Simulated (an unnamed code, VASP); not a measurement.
One calculation of Y, two programs

Contents of INCAR:

```
SYSTEM = Y
PREC = Accurate
ENCUT = 600
EDIFF = 1E-7
ISMEAR = -1
SIGMA = 0.15
LREAL = .FALSE.
LASPH = .TRUE.
NELM = 80
ALGO = Normal
ISIF = 3
LWAVE = .FALSE.
LCHARG = .FALSE.
IBRION = 2
NSW = 80
EDIFFG = -0.001
```

Contents of KPOINTS:

```
Automatic mesh
0
G
  12 12 6
  0 0 0
```

The input POSCAR:

```
Y
1.0
    3.5482272144      0.0000000028      0.0000000000
   -1.7741136096      3.0728549047      0.0000000000
    0.0000000000      0.0000000000      5.4939794183
Y
2
Direct
    0.3333333333      0.6666666667      0.2500000000
    0.6666666667      0.3333333333      0.7500000000
```

Input for the unnamed code:

```yaml
crystal:
  lattice:
    - [3.5482272144, 2.8e-09, 0.0]
    - [-1.7741136096, 3.0728549047, 0.0]
    - [0.0, 0.0, 5.4939794183]
  atoms:
    - { symbol: "Y", position: [0.3333333333, 0.6666666667, 0.25] }
    - { symbol: "Y", position: [0.6666666667, 0.3333333333, 0.75] }
basis:
  ecutwfc: 420
kpoints:
  mp_grid: { grid: [12, 12, 6] }
hamiltonian:
  xc: lda
  pseudopotentials: { kind: paw, paw: { folder: soft_1 } }
scf:
  occupations: { method: fermi_dirac, width: 0.15 }
output:
  forces: true
  stress: true
  eigenvalues: true
relax:
  adjacent_minimum: "off"
  f_tol: 0.001
  max_steps: 60
  cell: { stress_tol: 0.01 }
```

Alike in both runs: task relaxation of cell and atoms; functional LDA; k mesh 12 × 12 × 6; occupations fermi-dirac, width 0.15 eV; no spin polarisation.

|  | VASP | unnamed code |
| --- | --- | --- |
| version | VASP 6.6.1 | unnamed code |
| potentials or method | VASP PAW LDA potentials, release 64 (Y_sv) | scalar-relativistic, plane waves, PAW |
| plane-wave cutoff (eV) | 600 | 420 |
| valence electrons in the cell | 22 | 22 |

The unnamed code gave:

```
gap on the k mesh at the Fermi level, each at its own relaxed structure (eV)  : none
relaxed volume (Å³/atom)                                                      : 30.08
relaxed length of the cell vector where the two differ most in proportion (Å) : 3.538
```

Task: Which values does VASP return?

Result: gap on the k mesh at the Fermi level, each at its own relaxed structure (eV): none; relaxed volume (Å³/atom): 29.98; relaxed length of the cell vector where the two differ most in proportion (Å): 3.534.

The unnamed code warns that its potentials were made for another functional, while VASP's fit it. LDA's correlation is that of Perdew and Zunger in VASP and of Perdew and Wang (1992) in the unnamed code. A gap of «none» marks a metal or a gap that the smearing closes.

How long it took:

|  | unnamed code | VASP |
| --- | --- | --- |
| wall time | 3.9 s | not given |
| run on | 4 threads | 1 core |
| processor | Arm Neoverse V2 | virtual AMD Turin |
| launch command | `dft run input.yaml --threads 4 --pin off --max-ram 10240MiB --backend cpu --events-out ev --progress --plain --runs-dir out` | `mpirun -np 1 vasp_std > vasp.out` |

Each run was timed once on a host shared with other jobs, which can slow it. The unnamed code's time covers its whole relaxation, of 5 steps. The unnamed code was a development build.
